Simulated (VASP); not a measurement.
# Al3Cu2 (R-3m) in VASP: single point with PBE

Aim: the single point of Al3Cu2 with PBE.

Everything below comes from runs of VASP 6.6.1. Logs are shortened: lines on timing, memory, paths and dates and some standing lists are left out, and cuts for length are marked.

## Step 1: The cell of the first run

Symmetry: R-3m, No. 166, trigonal system. The conventional cell has a = 2.854 Å, b = 2.854 Å, c = 30.662 Å, α = 90.00°, β = 90.00°, γ = 120.00°. Within 3.4 Å of Al (site symmetry -3m) lie 6 Cu at 2.59 Å and 6 Al at 2.85 Å. Within 3.4 Å of Al (site symmetry 3m) lie 3 Cu at 2.56 Å and 9 Al at 2.84 to 2.85 Å. Within 3.4 Å of Cu (site symmetry 3m) lie 6 Al at 2.56 to 2.59 Å and 6 Cu at 2.85 Å.

## Step 2: Single point, PBE

Contents of INCAR:

```
PREC = Accurate ; ENCUT = 600
EDIFF = 1E-6 ; ISMEAR = 0
SIGMA = 0.1 ; LREAL = F
LASPH = T ; NELM = 120
ALGO = Normal ; ISIF = 2
LWAVE = F ; LCHARG = T
GGA = PE ; LELF = T
LVHAR = T ; NBANDS = 24
GGA_COMPAT = F
```

Contents of KPOINTS:

```
regular mesh
0
Gamma
  6 6 6
```

Contents of POSCAR:

```
Al3Cu2
1.0
    1.4268699787      0.8238037663     10.2207375429
   -1.4268699787      0.8238037663     10.2207375429
    0.0000000000     -1.6476075326     10.2207375429
Al Cu
3 2
Direct
    0.0000000000      0.0000000000      0.0000000000
    0.2043799866      0.2043799866      0.2043799866
    0.7956200134      0.7956200134      0.7956200134
    0.3983434097      0.3983434097      0.3983434097
    0.6016565903      0.6016565903      0.6016565903
```

Potentials or basis: VASP PAW PBE potentials, release 64 (Al, Cu).

Launch:

```console
$ cat potpaw_PBE.64/Al/POTCAR potpaw_PBE.64/Cu/POTCAR > POTCAR
$ mpirun -np 1 vasp_std > vasp.out
```

OUTCAR:

```text
PREC = Accurate
   ENCUT = 600
   EDIFF = 1E-6
   ISMEAR = 0
   LREAL = F
   LASPH = T
   NELM = 120
   ISIF = 2
   GGA = PE

 ion  position               nearest neighbor table
   1  0.000  0.000  0.000-   5 2.59   4 2.59   5 2.59   5 2.59   4 2.59   4 2.59
   2  0.204  0.204  0.204-   5 2.56   5 2.56   5 2.56   3 2.84   3 2.84   3 2.84
   3  0.796  0.796  0.796-   4 2.56   4 2.56   4 2.56   2 2.84   2 2.84   2 2.84
   4  0.398  0.398  0.398-   3 2.56   3 2.56   3 2.56   1 2.59   1 2.59   1 2.59
   5  0.602  0.602  0.602-   2 2.56   2 2.56   2 2.56   1 2.59   1 2.59   1 2.59

  LATTYP: Found a trigonal (rhomboedric) cell.
 ALAT       =    10.3526849900
 COS(alpha) =     0.9620079439

  Lattice vectors:

 A1 = (   1.4268699787,   0.8238037663,  10.2207375429)
 A2 = (  -1.4268699787,   0.8238037663,  10.2207375429)
 A3 = (   0.0000000000,  -1.6476075326,  10.2207375429)

Analysis of symmetry for initial positions (statically):
=====================================================================
 Subroutine PRICEL returns:
 Original cell was already a primitive cell.

 Routine SETGRP: Setting up the symmetry group for a
 trigonal (rhombohedral) supercell.

 Subroutine GETGRP returns: Found 12 space group operations
 (whereof 12 operations were pure point group operations)
 out of a pool of 12 trial point group operations.

The static configuration has the point symmetry D_3d.

Analysis of symmetry for dynamics (positions and initial velocities):
=====================================================================
 Subroutine PRICEL returns:
 Original cell was already a primitive cell.

 Routine SETGRP: Setting up the symmetry group for a
 trigonal (rhombohedral) supercell.

 Subroutine GETGRP returns: Found 12 space group operations
 (whereof 12 operations were pure point group operations)
 out of a pool of 12 trial point group operations.

The dynamic configuration has the point symmetry D_3d.

 Subroutine INISYM returns: Found 12 space group operations
 (whereof 12 operations are pure point group operations),
 and found     1 'primitive' translations

----------------------------------------------------------------------------------------

                                     Primitive cell

  volume of cell :      72.0845

  direct lattice vectors                    reciprocal lattice vectors
     1.426869979  0.823803766 10.220737543     0.350417352  0.202313553  0.032613432
    -1.426869979  0.823803766 10.220737543    -0.350417352  0.202313553  0.032613432
     0.000000000 -1.647607533 10.220737543     0.000000000 -0.404627105  0.032613432

  length of vectors
    10.352684990 10.352684990 10.352684990     0.405939319  0.405939319  0.405939319

  position of ions in fractional coordinates (direct lattice)
     0.000000000  0.000000000  0.000000000
     0.204379987  0.204379987  0.204379987
     0.795620013  0.795620013  0.795620013
     0.398343410  0.398343410  0.398343410
     0.601656590  0.601656590  0.601656590

  ion indices of the primitive-cell ions
   primitive index   ion index
                 1           1
                 2           2
                 3           3
                 4           4
                 5           5

----------------------------------------------------------------------------------------

 KPOINTS: regular mesh

Automatic generation of k-mesh.
 Grid dimensions read from file:
 generate k-points for:    6    6    6

 Generating k-lattice:

  Cartesian coordinates                     Fractional coordinates (reciprocal lattice)
     0.058402892  0.033718925  0.005435572     0.166666667  0.000000000 -0.000000000
    -0.058402892  0.033718925  0.005435572     0.000000000  0.166666667 -0.000000000
     0.000000000 -0.067437851  0.005435572    -0.000000000 -0.000000000  0.166666667

  Length of vectors
     0.067656553  0.067656553  0.067656553

  Shift w.r.t. Gamma in fractional coordinates (k-lattice)
     0.000000000  0.000000000  0.000000000

 Subroutine IBZKPT returns following result:
 ===========================================

 Found     32 irreducible k-points:

 Following reciprocal coordinates:
            Coordinates               Weight
  0.000000  0.000000  0.000000      1.000000
  0.166667  0.000000 -0.000000      6.000000
  0.333333  0.000000 -0.000000      6.000000
  0.500000  0.000000 -0.000000      3.000000
  0.166667  0.166667 -0.000000      6.000000
  0.333333  0.166667 -0.000000     12.000000
[... 16 lines left out ...]
  0.500000  0.500000  0.166667      6.000000
 -0.333333  0.500000  0.166667     12.000000
 [... further k-points ...]
   k-points           NKPTS =     32   k-points in BZ     NKDIM =     32   number of bands    NBANDS=     24
   number of dos      NEDOS =    301   number of ions     NIONS =      5
   total plane-waves  NPLWV = 592704
   dimension x,y,z NGX =    84 NGY =   84 NGZ =   84
   dimension x,y,z NGXF=   168 NGYF=  168 NGZF=  168
   ions per type =               3   2
   NGX,Y,Z   is equivalent  to a cutoff of  13.49, 13.49, 13.49 a.u.
   NGXF,Y,Z  is equivalent  to a cutoff of  26.98, 26.98, 26.98 a.u.
 SYSTEM =  unknown system
   PREC   = accura    normal or accurate (medium, high low for compatibility)
   ISTART =      0    job   : 0-new  1-cont  2-samecut
   ICHARG =      2    charge: 1-file 2-atom 10-const
   ISPIN  =      1    spin polarized calculation?
   LNONCOLLINEAR =      F non collinear calculations
   LSORBIT =      F    spin-orbit coupling
   LASPH  =      T    aspherical Exc in radial PAW
   ENCUT  =  600.0 eV  44.10 Ry    6.64 a.u.  20.68 20.68 20.68*2*pi/ulx,y,z
   NELM   =    120;   NELMIN=  2; NELMDL= -5     # of ELM steps
   EDIFF  = 0.1E-05   stopping-criterion for ELM
   LREAL  =      F    real-space projection
   EDIFFG = 0.1E-04   stopping-criterion for IOM
   NSW    =      0    number of steps for IOM
   IBRION =     -1    ionic relax: 0-MD 1-quasi-New 2-CG
   NFREE  =      0    steps in history (QN), initial steepest desc. (CG)
   ISIF   =      2    stress and relaxation
   ISYM   =      2    0-nonsym 1-usesym 2-fastsym
   POTIM  = 0.5000    time-step for ionic-motion
   TEBEG  =    0.0;   TEEND  =   0.0 temperature during run
   PSTRESS=    0.0 pullay stress
   NELECT =      31.0000    total number of electrons
   NUPDOWN=      -1.0000    fix difference up-down
   EMIN   =  10.00;   EMAX   =-10.00  energy-range for DOS
   EFERMI =   0.00;   METHOD = LEGACY
   ISMEAR =     0;   SIGMA  =   0.10  broadening in eV -4-tet -1-fermi 0-gaus
   EFERMI_NEDOS =   21; number of points for ismear=-14 and -15
   IALGO  =     38    algorithm
   IMIX   =      4    mixing-type and parameters
     AMIX     =   0.40;   BMIX     =  1.00
     AMIX_MAG =   1.60;   BMIX_MAG =  1.00
  volume/ion in A,a.u.               =      14.42        97.29
  Fermi-wavevector in a.u.,A,eV,Ry     =   1.235705  2.335144 20.775649  1.526967
  Thomas-Fermi vector in A             =   2.370344
   LORBIT       =      0    0 simple, 1 ext, 2 COOP (PROOUT), +10 PAW based schemes
   GGA     = PE    functional components
   LHFCALC =     F    Hartree Fock is set to
   AEXX    =    0.0000 exact exchange contribution
   IVDW    =     0    specifies the selected vdW correction
   LEPSILON=     F    determine dielectric tensor
   LRPA    =     F    only Hartree local field effects (RPA)
 non-spin polarized calculation
 Gauss-broadening in eV      SIGMA  =   0.10
  energy-cutoff  :      600.00
  volume of cell :       72.08
 maximum number of plane-waves:      2422
 NGX is ok and might be reduce to    84
   NGX = 41   NGY = 41   NGZ = 41

 number of electron      31.0000001 magnetization

 Free energy of the ion-electron system (eV)
  ---------------------------------------------------
  ext. energy  EPLUGINS =         0.00000000
  ---------------------------------------------------
  free energy    TOTEN  =       -19.21617849 eV

  energy without entropy =      -19.20657987  energy(sigma->0) =      -19.21137918

 E-fermi :   7.9131     XC(G=0): -11.0720

 val. band max:        7.8857292854   @ k =  -0.3333  -0.3333   0.1667
 cond. band min:       8.0186389404   @ k =  -0.3333   0.5000   0.3333
 fundamental gap:      0.1329096550
 Fermi energy:         7.9131122296

 k-point     1 :       0.0000    0.0000    0.0000
  band No.  band energies     occupation
      1      -2.8413      2.00000
      2      -1.4862      2.00000
      3      -1.0415      2.00000
      4       2.6457      2.00000
      5       2.7097      2.00000
      6       4.3783      2.00000
[... 16 lines left out ...]
     23      20.1907      0.00000
     24      20.1907      0.00000

 k-point     2 :       0.1667    0.0000   -0.0000
  band No.  band energies     occupation
      1      -2.1657      2.00000
      2      -0.8834      2.00000
      3      -0.3313      2.00000
      4       2.9466      2.00000
      5       3.3032      2.00000
      6       4.3126      2.00000
[... 16 lines left out ...]
     23      17.8395      0.00000
     24      18.6080      0.00000

 k-point     3 :       0.3333    0.0000   -0.0000
  band No.  band energies     occupation
      1      -0.1908      2.00000
      2       0.8749      2.00000
      3       1.6010      2.00000
      4       3.5100      2.00000
      5       3.9132      2.00000
      6       4.0311      2.00000
[... 16 lines left out ...]
     23      15.5678      0.00000
     24      15.5881      0.00000

 k-point     4 :       0.5000    0.0000   -0.0000
  band No.  band energies     occupation
      1       2.4725      2.00000
      2       2.6772      2.00000
      3       3.0212      2.00000
      4       3.3023      2.00000
      5       3.7933      2.00000
      6       3.8160      2.00000
[... 16 lines left out ...]
     23      14.8452      0.00000
     24      14.8711      0.00000

 k-point     5 :       0.1667    0.1667   -0.0000
  band No.  band energies     occupation
      1      -2.1565      2.00000
      2      -0.9647      2.00000
      3      -0.2289      2.00000
      4       2.7855      2.00000
      5       3.4053      2.00000
      6       4.3218      2.00000
[... 16 lines left out ...]
     23      17.8574      0.00000
     24      18.4446      0.00000

 k-point     6 :       0.3333    0.1667   -0.0000
  band No.  band energies     occupation
      1      -0.8221      2.00000
      2       0.2072      2.00000
      3       1.1284      2.00000
      4       3.4478      2.00000
      5       3.8856      2.00000
      6       4.2082      2.00000
[... 16 lines left out ...]
     23      14.7671      0.00000
     24      15.7579      0.00000
[... 379 lines left out ...]
 k-point    21 :      -0.3333    0.3333    0.1667
  band No.  band energies     occupation
      1       1.7339      2.00000
      2       2.2186      2.00000
      3       3.1185      2.00000
      4       3.7358      2.00000
      5       3.9247      2.00000
      6       4.0994      2.00000
[... 16 lines left out ...]
     23      12.8539      0.00000
     24      13.2276      0.00000

 k-point    22 :      -0.1667    0.3333    0.1667
  band No.  band energies     occupation
      1       1.6576      2.00000
      2       2.4481      2.00000
      3       2.9180      2.00000
      4       3.7437      2.00000
      5       4.0149      2.00000
      6       4.1957      2.00000
[... 16 lines left out ...]
     23      14.1563      0.00000
     24      14.7770      0.00000

 k-point    23 :       0.5000    0.5000    0.1667
  band No.  band energies     occupation
      1      -0.0999      2.00000
      2       0.5390      2.00000
      3       2.0360      2.00000
      4       3.4261      2.00000
      5       3.8138      2.00000
      6       4.1434      2.00000
[... 16 lines left out ...]
     23      15.8101      0.00000
     24      16.1409      0.00000

 k-point    24 :      -0.3333    0.5000    0.1667
  band No.  band energies     occupation
      1       1.7449      2.00000
      2       2.2053      2.00000
      3       3.0833      2.00000
      4       3.7324      2.00000
      5       3.9515      2.00000
      6       4.1410      2.00000
[... 16 lines left out ...]
     23      12.7122      0.00000
     24      13.7484      0.00000

 [... further k-points ...]

------------------------ aborting loop because EDIFF is reached ----------------------------------------

  FORCE on cell =-STRESS in cart. coord.  units (eV):
  Direction    XX          YY          ZZ          XY          YZ          ZX
  --------------------------------------------------------------------------------------
  -------------------------------------------------------------------------------------
  Total        0.0609334      0.0609334      0.2238364      0.0000000      0.0000000      0.0000000
  in kB        1.3543304      1.3543304      4.9750745      0.0000000      0.0000000      0.0000000
  external PRESSURE =       2.5612451 kB  Pullay stress =       0.0000000 kB

 VOLUME and BASIS-vectors are now :
 -----------------------------------------------------------------------------
  energy-cutoff  :      600.00
  volume of cell :       72.08
      direct lattice vectors                 reciprocal lattice vectors
     1.426869979  0.823803766 10.220737543     0.350417352  0.202313553  0.032613432
    -1.426869979  0.823803766 10.220737543    -0.350417352  0.202313553  0.032613432
     0.000000000 -1.647607533 10.220737543     0.000000000 -0.404627105  0.032613432

 POSITION                                       TOTAL-FORCE (eV/Angst)
 -----------------------------------------------------------------------------------
      0.00000      0.00000      0.00000         0.000000      0.000000     -0.000000
      0.00000      0.00000      6.26674        -0.000000     -0.000000     -0.047594
      0.00000      0.00000     24.39547        -0.000000      0.000000      0.047594
      0.00000      0.00000     12.21409        -0.000000      0.000000     -0.011646
      0.00000      0.00000     18.44812        -0.000000      0.000000      0.011646
 -----------------------------------------------------------------------------------
    total drift:                               -0.000000     -0.000000      0.000000

  FREE ENERGIE OF THE ION-ELECTRON SYSTEM (eV)
  ---------------------------------------------------
  free  energy   TOTEN  =       -19.2161784945 eV

  energy  without entropy=      -19.2065798733  energy(sigma->0) =      -19.21137918
```

It took 22 min on 1 thread of Intel Xeon Platinum 8488C (Sapphire Rapids), shared host; peak memory 1.1 GiB.

Results:

| Quantity | Value |
| --- | --- |
| Free energy | -19.2162 eV |
| Pressure | 0.3 GPa |
| Largest force | 0.048 eV/Å |
| Band gap on the k mesh | zero (an odd number of electrons rules out a gap without spin polarisation) |

Forces in eV/Å, atoms in the order of the input:
```
Al   0.000  0.000  0.000
Al   0.000  0.000 -0.048
Al   0.000  0.000  0.048
Cu   0.000  0.000 -0.012
Cu   0.000  0.000  0.012
```

Levels at points of the mesh, in eV from the Fermi level:
```
           k point  band 12  band 13  band 14  band 15  band 16  band 17  band 18  band 19
(0.00, 0.00, 0.00)    -3.02    -3.02    -3.00    -3.00     2.07     3.53    10.23    11.45
(0.50, 0.00, 0.00)    -2.47    -2.47    -2.31    -1.41    -1.29     0.64     1.39     2.33
(0.50, 0.50, 0.00)    -2.47    -2.47    -2.24    -1.47    -0.77    -0.26     1.39     2.98
(0.50, 0.50, 0.50)    -3.02    -3.00    -3.00    -2.35     0.16     6.41     7.43    11.42
```

Caveat: the k points lie up to 0.43 Å⁻¹ apart, too coarse for converged energies and pressures of a metal.

The gap in the log of VASP goes by the Fermi energy; the results here count the filled bands.